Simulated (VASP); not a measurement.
Set up this calculation in VASP 6.6.1, as the native input.

| Property | Result |
| --- | --- |
| Task | relaxation of cell and atoms |
| Functional | PBEsol |
| Dispersion | D4 |
| Potentials or basis | VASP PAW PBE potentials, release 64 (Sn_d) |
| Cutoff | 600 eV |
| k mesh | 9 × 9 × 9 |
| Occupations | fermi-dirac, width 0.05 eV |
| Spin | no spin polarisation |
| Dipole correction | no |
| Further INCAR settings | ALGO = Normal; EDIFF = 1e-06; IBRION = 2; EDIFFG = -0.01; NSW = 60; ISIF = 3 |

The structure of Sn lies in POSCAR:

```
Sn
1.0
   -2.9401404553      2.9401404553      1.5993019889
    2.9401404553     -2.9401404553      1.5993019889
    2.9401404553      2.9401404553     -1.5993019889
Sn
2
Direct
    0.0000000000      0.0000000000      0.0000000000
    0.7500000000      0.2500000000      0.5000000000
```

These files were run (other wordings do the same):

INCAR

```
SYSTEM = Sn
PREC = Accurate
ENCUT = 600
EDIFF = 1E-6
ISMEAR = -1
SIGMA = 0.05
LREAL = .FALSE.
LASPH = .TRUE.
NELM = 60
ALGO = Normal
ISIF = 3
LWAVE = .FALSE.
LCHARG = .FALSE.
GGA = PS
IVDW = 13
IBRION = 2
NSW = 60
EDIFFG = -0.01
```

KPOINTS

```
regular mesh
0
G
  9 9 9
  0 0 0
```

Potentials or basis: VASP PAW PBE potentials, release 64 (Sn_d).

Run with:

```bash
$ cat potpaw_PBE.64/Sn_d/POTCAR > POTCAR
$ mpirun -np 1 vasp_std > vasp.out
```

It gave:

```
Relaxed volume                        : 26.19 Å³/atom
Relaxed cell                          : a = 4.382 Å, b = 4.382 Å, c = 4.382 Å, α = 97.30°, β = 97.30°, γ = 138.22°
Space group after relaxing (to 0.1 Å) : I4_1/amd (No. 141)
Energy gained by relaxing             : 13.5 meV/atom
Ionic steps                           : 8
Pressure after relaxing               : 0.1 GPa
Band gap on the k mesh                : zero (bands 14 and 15 overlap by 4.17 eV)
Dispersion energy per atom            : -0.254 eV
```

Caveat: the PAW data sets were made with another functional, which shifts forces and pressure a little; spin-orbit coupling is left out, which moves the levels of the heavy elements.

It took 2.2 min on 1 thread of Intel(R) Xeon(R) 6975P-C (Granite Rapids), with other jobs on the host, peak memory 0.26 GiB.
